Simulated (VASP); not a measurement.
# MgCd2Te3 (I-4m2) in VASP: further runs

Runs on MgCd2Te3. Level: PBE. Tasks: single point.

All numbers are computed with VASP 6.6.1; they aren't measurements. Logs are shortened: lines on timing, memory, paths and dates and some standing lists are left out, and cuts for length are marked.

**1. The cell of the first run**

Symmetry: I-4m2, No. 119, tetragonal system. Conventional cell: a = 4.661 Å, b = 4.661 Å, c = 19.682 Å, α = 90.00°, β = 90.00°, γ = 90.00°. Mg (site symmetry -4m2) has 4 Te at 2.82 Å within 3.7 Å. Cd (site symmetry 2mm) has 4 Te at 2.86 to 2.87 Å within 3.8 Å. Te (site symmetry 2mm) has 2 Mg at 2.82 Å and 2 Cd at 2.87 Å within 3.7 Å. Te (site symmetry -4m2) has 4 Cd at 2.86 Å within 3.8 Å.

**2. Single point, PBE**

The input, INCAR:

```
  PREC = Accurate
  ENCUT = 520
  EDIFF = 1E-6
  ISMEAR = 0
  SIGMA = 0.02
  LREAL = False
  LASPH = True
  NELM = 100
  ALGO = Normal
  ISIF = 2
  LWAVE = False
  LCHARG = False
  GGA = PE
  NBANDS = 31
```

The input, KPOINTS:

```
regular mesh
0
Gamma
  8 8 8
```

The input, POSCAR:

```
MgCd2Te3
1.0
   -2.3303983497      2.3303983497      9.8408539255
    2.3303983497     -2.3303983497      9.8408539255
    2.3303983497      2.3303983497     -9.8408539255
Mg Cd Te
1 2 3
Direct
    0.0000000000      0.0000000000      0.0000000000
    0.3343730141      0.3343730141      0.0000000000
    0.6656269859      0.6656269859      0.0000000000
    0.9191785197      0.4191785197      0.5000000000
    0.5808214803      0.0808214803      0.5000000000
    0.2500000000      0.7500000000      0.5000000000
```

Potentials or basis: VASP PAW PBE potentials, release 64 (Mg, Cd, Te).

On the command line:

```
> cat potpaw_PBE.64/Mg/POTCAR potpaw_PBE.64/Cd/POTCAR potpaw_PBE.64/Te/POTCAR > POTCAR
> mpirun -np 1 vasp_std > vasp.out
```

OUTCAR:

```text
PREC = Accurate
   ENCUT = 520
   EDIFF = 1E-6
   ISMEAR = 0
   LREAL = False
   LASPH = True
   NELM = 100
   ISIF = 2
   GGA = PE

 ion  position               nearest neighbor table
   1  0.000  0.000  0.000-   5 2.82   4 2.82   5 2.82   4 2.82
   2  0.334  0.334  0.000-   6 2.86   6 2.86   4 2.87   4 2.87
   3  0.666  0.666  0.000-   6 2.86   6 2.86   5 2.87   5 2.87
   4  0.919  0.419  0.500-   1 2.82   1 2.82   2 2.87   2 2.87
   5  0.581  0.081  0.500-   1 2.82   1 2.82   3 2.87   3 2.87
   6  0.250  0.750  0.500-   2 2.86   3 2.86   2 2.86   3 2.86

  LATTYP: Found a body centered tetragonal cell.
 ALAT       =     4.6607966994
 C/A-ratio  =     4.2228205005

  Lattice vectors:

 A1 = (  -2.3303983497,   2.3303983497,   9.8408539255)
 A2 = (   2.3303983497,  -2.3303983497,   9.8408539255)
 A3 = (   2.3303983497,   2.3303983497,  -9.8408539255)

Analysis of symmetry for initial positions (statically):
=====================================================================
 Subroutine PRICEL returns:
 Original cell was already a primitive cell.

 Routine SETGRP: Setting up the symmetry group for a
 body centered tetragonal supercell.

 Subroutine GETGRP returns: Found  8 space group operations
 (whereof  8 operations were pure point group operations)
 out of a pool of 16 trial point group operations.

The static configuration has the point symmetry D_2d.

Analysis of symmetry for dynamics (positions and initial velocities):
=====================================================================
 Subroutine PRICEL returns:
 Original cell was already a primitive cell.

 Routine SETGRP: Setting up the symmetry group for a
 body centered tetragonal supercell.

 Subroutine GETGRP returns: Found  8 space group operations
 (whereof  8 operations were pure point group operations)
 out of a pool of 16 trial point group operations.

The dynamic configuration has the point symmetry D_2d.

 Subroutine INISYM returns: Found  8 space group operations
 (whereof  8 operations are pure point group operations),
 and found     1 'primitive' translations

----------------------------------------------------------------------------------------

                                     Primitive cell

  volume of cell :     213.7731

  direct lattice vectors                    reciprocal lattice vectors
    -2.330398350  2.330398350  9.840853925     0.000000000  0.214555593  0.050808599
     2.330398350 -2.330398350  9.840853925     0.214555593  0.000000000  0.050808599
     2.330398350  2.330398350 -9.840853925     0.214555593  0.214555593  0.000000000

  length of vectors
    10.378049861 10.378049861 10.378049861     0.220489492  0.220489492  0.303427430

  position of ions in fractional coordinates (direct lattice)
     0.000000000  0.000000000  0.000000000
     0.334373014  0.334373014  0.000000000
     0.665626986  0.665626986  0.000000000
     0.919178520  0.419178520  0.500000000
     0.580821480  0.080821480  0.500000000
     0.250000000  0.750000000  0.500000000

  ion indices of the primitive-cell ions
   primitive index   ion index
                 1           1
                 2           2
                 3           3
                 4           4
                 5           5
                 6           6

----------------------------------------------------------------------------------------

 KPOINTS: regular mesh

Automatic generation of k-mesh.
 Grid dimensions read from file:
 generate k-points for:    8    8    8

 Generating k-lattice:

  Cartesian coordinates                     Fractional coordinates (reciprocal lattice)
     0.000000000  0.026819449  0.006351075     0.125000000  0.000000000 -0.000000000
     0.026819449  0.000000000  0.006351075     0.000000000  0.125000000 -0.000000000
     0.026819449  0.026819449  0.000000000     0.000000000  0.000000000  0.125000000

  Length of vectors
     0.027561187  0.027561187  0.037928429

  Shift w.r.t. Gamma in fractional coordinates (k-lattice)
     0.000000000  0.000000000  0.000000000

 Subroutine IBZKPT returns following result:
 ===========================================

 Found     59 irreducible k-points:

 Following reciprocal coordinates:
            Coordinates               Weight
  0.000000  0.000000  0.000000      1.000000
  0.125000  0.000000  0.000000      8.000000
  0.250000  0.000000  0.000000      8.000000
  0.375000  0.000000  0.000000      8.000000
  0.500000  0.000000  0.000000      4.000000
  0.125000  0.125000  0.000000      8.000000
[... 16 lines left out ...]
  0.250000  0.125000  0.125000     16.000000
  0.375000  0.125000  0.125000      8.000000
 [... further k-points ...]
   k-points           NKPTS =     59   k-points in BZ     NKDIM =     59   number of bands    NBANDS=     31
   number of dos      NEDOS =    301   number of ions     NIONS =      6
   total plane-waves  NPLWV = 512000
   dimension x,y,z NGX =    80 NGY =   80 NGZ =   80
   dimension x,y,z NGXF=   160 NGYF=  160 NGZF=  160
   ions per type =               1   2   3
   NGX,Y,Z   is equivalent  to a cutoff of  12.82, 12.82, 12.82 a.u.
   NGXF,Y,Z  is equivalent  to a cutoff of  25.63, 25.63, 25.63 a.u.
 SYSTEM =  unknown system
   PREC   = accura    normal or accurate (medium, high low for compatibility)
   ISTART =      0    job   : 0-new  1-cont  2-samecut
   ICHARG =      2    charge: 1-file 2-atom 10-const
   ISPIN  =      1    spin polarized calculation?
   LNONCOLLINEAR =      F non collinear calculations
   LSORBIT =      F    spin-orbit coupling
   LASPH  =      T    aspherical Exc in radial PAW
   ENCUT  =  520.0 eV  38.22 Ry    6.18 a.u.  19.30 19.30 19.30*2*pi/ulx,y,z
   NELM   =    100;   NELMIN=  2; NELMDL= -5     # of ELM steps
   EDIFF  = 0.1E-05   stopping-criterion for ELM
   LREAL  =      F    real-space projection
   EDIFFG = 0.1E-04   stopping-criterion for IOM
   NSW    =      0    number of steps for IOM
   IBRION =     -1    ionic relax: 0-MD 1-quasi-New 2-CG
   NFREE  =      0    steps in history (QN), initial steepest desc. (CG)
   ISIF   =      2    stress and relaxation
   ISYM   =      2    0-nonsym 1-usesym 2-fastsym
   POTIM  = 0.5000    time-step for ionic-motion
   TEBEG  =    0.0;   TEEND  =   0.0 temperature during run
   PSTRESS=    0.0 pullay stress
   NELECT =      44.0000    total number of electrons
   NUPDOWN=      -1.0000    fix difference up-down
   EMIN   =  10.00;   EMAX   =-10.00  energy-range for DOS
   EFERMI =   0.00;   METHOD = LEGACY
   ISMEAR =     0;   SIGMA  =   0.02  broadening in eV -4-tet -1-fermi 0-gaus
   EFERMI_NEDOS =   21; number of points for ismear=-14 and -15
   IALGO  =     38    algorithm
   IMIX   =      4    mixing-type and parameters
     AMIX     =   0.40;   BMIX     =  1.00
     AMIX_MAG =   1.60;   BMIX_MAG =  1.00
  volume/ion in A,a.u.               =      35.63       240.44
  Fermi-wavevector in a.u.,A,eV,Ry     =   0.966588  1.826586 12.711817  0.934292
  Thomas-Fermi vector in A             =   2.096402
   LORBIT       =      0    0 simple, 1 ext, 2 COOP (PROOUT), +10 PAW based schemes
   GGA     = PE    functional components
   LHFCALC =     F    Hartree Fock is set to
   AEXX    =    0.0000 exact exchange contribution
   IVDW    =     0    specifies the selected vdW correction
   LEPSILON=     F    determine dielectric tensor
   LRPA    =     F    only Hartree local field effects (RPA)
 non-spin polarized calculation
 Gauss-broadening in eV      SIGMA  =   0.02
  energy-cutoff  :      520.00
  volume of cell :      213.77
 maximum number of plane-waves:      5812
 NGX is ok and might be reduce to    80

 number of electron      44.0000004 magnetization

 Free energy of the ion-electron system (eV)
  ---------------------------------------------------
  ext. energy  EPLUGINS =         0.00000000
  ---------------------------------------------------
  free energy    TOTEN  =       -16.01732773 eV

  energy without entropy =      -16.01732773  energy(sigma->0) =      -16.01732773

 E-fermi :   1.8816     XC(G=0):  -8.1365

 val. band max:        1.7899944595   @ k =   0.0000   0.0000   0.0000
 cond. band min:       2.8865044500   @ k =   0.0000   0.0000   0.0000
 fundamental gap:      1.0965099905
 Fermi energy:         1.8815863519

 k-point     1 :       0.0000    0.0000    0.0000
  band No.  band energies     occupation
      1      -8.8321      2.00000
      2      -8.5101      2.00000
      3      -8.3194      2.00000
      4      -6.1199      2.00000
      5      -6.1199      2.00000
      6      -6.0531      2.00000
[... 23 lines left out ...]
     30       6.6729      0.00000
     31       8.9065      0.00000

 k-point     2 :       0.1250    0.0000    0.0000
  band No.  band energies     occupation
      1      -8.7942      2.00000
      2      -8.5024      2.00000
      3      -8.3082      2.00000
      4      -6.1173      2.00000
      5      -6.1037      2.00000
      6      -6.0771      2.00000
[... 23 lines left out ...]
     30       6.9030      0.00000
     31       8.0228      0.00000

 k-point     3 :       0.2500    0.0000    0.0000
  band No.  band energies     occupation
      1      -8.6979      2.00000
      2      -8.4768      2.00000
      3      -8.2906      2.00000
      4      -6.1102      2.00000
      5      -6.0908      2.00000
      6      -6.0621      2.00000
[... 23 lines left out ...]
     30       7.3515      0.00000
     31       7.6512      0.00000

 k-point     4 :       0.3750    0.0000    0.0000
  band No.  band energies     occupation
      1      -8.5983      2.00000
      2      -8.4274      2.00000
      3      -8.2970      2.00000
      4      -6.1006      2.00000
      5      -6.0937      2.00000
      6      -6.0714      2.00000
[... 635 lines left out ...]
     30       7.4605      0.00000
     31       7.9929      0.00000

 k-point    23 :       0.2500    0.1250    0.1250
  band No.  band energies     occupation
      1      -8.5323      2.00000
      2      -8.3493      2.00000
      3      -8.2526      2.00000
      4      -6.0711      2.00000
      5      -6.0627      2.00000
      6      -6.0562      2.00000
[... 23 lines left out ...]
     30       7.9219      0.00000
     31       8.0559      0.00000

 k-point    24 :       0.3750    0.1250    0.1250
  band No.  band energies     occupation
      1      -8.5069      2.00000
      2      -8.2965      2.00000
      3      -8.2726      2.00000
      4      -6.0684      2.00000
      5      -6.0582      2.00000
      6      -6.0525      2.00000
[... 23 lines left out ...]
     30       7.9066      0.00000
     31       8.0432      0.00000

 [... further k-points ...]
[... 5 lines left out ...]
  --------------------------------------------------------------------------------------
  -------------------------------------------------------------------------------------
  Total        0.0887077      0.0887077      0.1107273      0.0000000      0.0000000      0.0000000
  in kB        0.6648429      0.6648429      0.8298738      0.0000000      0.0000000      0.0000000
  external PRESSURE =       0.7198532 kB  Pullay stress =       0.0000000 kB

 VOLUME and BASIS-vectors are now :
 -----------------------------------------------------------------------------
  energy-cutoff  :      520.00
  volume of cell :      213.77
      direct lattice vectors                 reciprocal lattice vectors
    -2.330398350  2.330398350  9.840853925     0.000000000  0.214555593  0.050808599
     2.330398350 -2.330398350  9.840853925     0.214555593  0.000000000  0.050808599
     2.330398350  2.330398350 -9.840853925     0.214555593  0.214555593  0.000000000

 POSITION                                       TOTAL-FORCE (eV/Angst)
 -----------------------------------------------------------------------------------
      0.00000      0.00000      0.00000        -0.000000      0.000000     -0.000000
      0.00000      0.00000      6.58103        -0.000000      0.000000      0.002867
      0.00000      0.00000     13.10068        -0.000000      0.000000     -0.002867
      0.00000      2.33040      8.25015         0.000000     -0.000000      0.019387
      0.00000      2.33040      1.59070         0.000000     -0.000000     -0.019387
      2.33040     -0.00000      4.92043        -0.000000      0.000000     -0.000000
 -----------------------------------------------------------------------------------
    total drift:                               -0.000001      0.000001      0.000000

  FREE ENERGIE OF THE ION-ELECTRON SYSTEM (eV)
  ---------------------------------------------------
  free  energy   TOTEN  =       -16.0173277321 eV

  energy  without entropy=      -16.0173277321  energy(sigma->0) =      -16.01732773
```

It took 36 min on 1 thread of Intel Xeon Platinum 8488C (Sapphire Rapids), shared host; peak memory 1.1 GiB.

What came out:

```
Free energy            : -16.0173 eV
Pressure               : 0.1 GPa
Largest force          : 0.019 eV/Å
Band gap on the k mesh : 1.10 eV
```

Forces on the atoms (eV/Å):
```
Mg   0.000  0.000  0.000
Cd   0.000  0.000  0.003
Cd   0.000  0.000 -0.003
Te   0.000  0.000  0.019
Te   0.000  0.000 -0.019
Te   0.000  0.000  0.000
```

Caveat: spin-orbit coupling is left out, which moves the levels of the heavy elements. A k mesh can miss the band edges.

(Part 1 of 2 ends here.)
